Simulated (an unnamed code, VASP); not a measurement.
**Two plane-wave programs on ScGa3N2**

INCAR

```
SYSTEM = ScGa3N2
PREC = Accurate
ENCUT = 520
EDIFF = 1E-6
ISMEAR = 0
SIGMA = 0.1
LREAL = .FALSE.
LASPH = .TRUE.
NELM = 150
ALGO = Normal
ISIF = 2
LWAVE = .FALSE.
LCHARG = .FALSE.
ISPIN = 2
MAGMOM = 0 0 0 0 1 1
LORBIT = 11
LMAXMIX = 4
GGA = PE
NBANDS = 43
```

Contents of KPOINTS:

```
Automatic mesh
0
G
  4 4 4
  0 0 0
```

Contents of POSCAR:

```
ScGa3N2
1.0
    3.9188681984      0.0000000000      0.0000000000
    0.0000000000      3.9188681984      0.0000000000
    0.0000000000      0.0000000000      7.0308175557
Sc Ga N
1 3 2
Direct
    0.5000000000      0.5000000000      0.6115252058
    0.0000000000      0.5000000000      0.2333005845
    0.5000000000      0.0000000000      0.2333005845
    0.0000000000      0.0000000000      0.9502577315
    0.0000000000      0.5000000000      0.5025023568
    0.5000000000      0.0000000000      0.5025023568
```

Input for the unnamed code:

```yaml
crystal:
  lattice:
    - [3.9188681984, 0.0, 0.0]
    - [0.0, 3.9188681984, 0.0]
    - [0.0, 0.0, 7.0308175557]
  atoms:
    - { symbol: Sc, position: [0.5, 0.5, 0.6115252058] }
    - { symbol: Ga, position: [0.0, 0.5, 0.2333005845] }
    - { symbol: Ga, position: [0.5, 0.0, 0.2333005845] }
    - { symbol: Ga, position: [0.0, 0.0, 0.9502577315] }
    - { symbol: "N", position: [0.0, 0.5, 0.5025023568], spin: 1.0 }
    - { symbol: "N", position: [0.5, 0.0, 0.5025023568], spin: 1.0 }
basis:
  ecutwfc: 420
kpoints:
  mp_grid: { grid: [4, 4, 4] }
hamiltonian:
  xc: pbe
scf:
  occupations: { method: gaussian, width: 0.1 }
  lower_state_search: "off"
output:
  forces: true
  stress: true
  eigenvalues: true
  populations: true
magnetization:
  spin_polarized: true
```

Alike in both runs: task single point; functional PBE; k mesh 4 × 4 × 4; occupations gaussian, width 0.1 eV; collinear spin.

|  | VASP | unnamed code |
| --- | --- | --- |
| version | VASP 6.6.1 | unnamed code |
| potentials or method | VASP PAW PBE potentials, release 64 (Sc_sv, Ga_d, N) | scalar-relativistic, plane waves, PAW |
| plane-wave cutoff (eV) | 520 | 420 |
| valence electrons in the cell | 60 | 60 |

```csv
,VASP,unnamed code,unnamed code less VASP
gap on the k mesh at the Fermi level (eV),none,none,-
pressure (GPa),0.0,-0.2,-0.17
rms of the force components (eV/Å),0.029,0.008,-0.0206
net moment per atom (μB),0.00,0.00,0.000
```

Atom by atom the forces differ by 0.023 eV/Å (rms over components). A gap of «none» marks a metal or a gap that the smearing closes. With one functional, cell and mesh, what is left measures potentials, basis and numerics. The unnamed code's warnings: seeded moment not kept.

The k mesh is coarse, so the values compare programs but aren't converged.

Cost of the runs:

- unnamed code: 16 s of wall time on 1 thread of an Intel Xeon 6975P-C (Granite Rapids), started by `dft run input.yaml --threads 1 --pin off --max-ram 2560MiB --backend cpu --events-out ev --progress --plain --runs-dir out`.

Each run was timed once on a host shared with other jobs, which can slow it. A time includes anything else that the run computed. The unnamed code was a development build. These times show the scale of the cost.
